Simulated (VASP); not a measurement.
The system is ZrO2 (Baddeleyite).

```xyz
12
Lattice="5.2600 0.0000 0.0000 0.0000 5.0680 0.0000 0.0000 0.0000 5.0770" Properties=species:S:1:pos:R:3 pbc="T T T"
Zr    5.0969    3.7145    3.8257
Zr    0.1631    1.3535    1.2872
Zr    2.4669    1.3535    3.8257
Zr    2.7931    3.7145    1.2872
O     3.3216    4.7067    4.5155
O     1.9384    0.3613    1.9770
O     0.6916    0.3613    4.5155
O     4.5684    4.7067    1.9770
O     4.0353    2.3362    0.0054
O     1.2247    2.7318    2.5439
O     1.4053    2.7318    0.0054
O     3.8547    2.3362    2.5439
```

Base run:

- Program: VASP 6.6.1
- Functional: r2SCAN
- Potentials or basis: VASP PAW PBE potentials, release 64 (Zr_sv, O)
- Cutoff: 520 eV
- k mesh: 4 × 5 × 5
- Occupations: fermi-dirac, width 0.02 eV
- Spin: no spin polarisation

Its results: band gap on the k mesh 4.41 eV, indirect (least direct gap 4.58 eV); pressure 2.3 GPa; largest force 0.047 eV/Å.

Problem. The run is repeated on the same cell with these changes: functional from r2SCAN to PBE; further incar settings from ALGO = Normal; EDIFF = 1e-08; NBANDS = 60 to ALGO = Normal; EDIFF = 1e-07; NBANDS = 60. What comes out?

Solution. Band gap on the k mesh 3.91 eV, indirect (least direct gap 4.07 eV); pressure 5.9 GPa; largest force 0.021 eV/Å.

Caveats: the PAW data sets were made with another functional, which shifts forces and pressure a little (some runs).

A k mesh can miss the band edges.

Of two timed runs behind this (inputs of 12 atoms), the shorter took 2.9 min of wall time and the longer 7.8 min, on one MPI rank of Intel Xeon Platinum 8488C (Sapphire Rapids). Among them: PBE single point, 2.9 min. Launch command: `mpirun -np 1 vasp_std > vasp.out`. The hosts were shared with other jobs, which can slow a run.
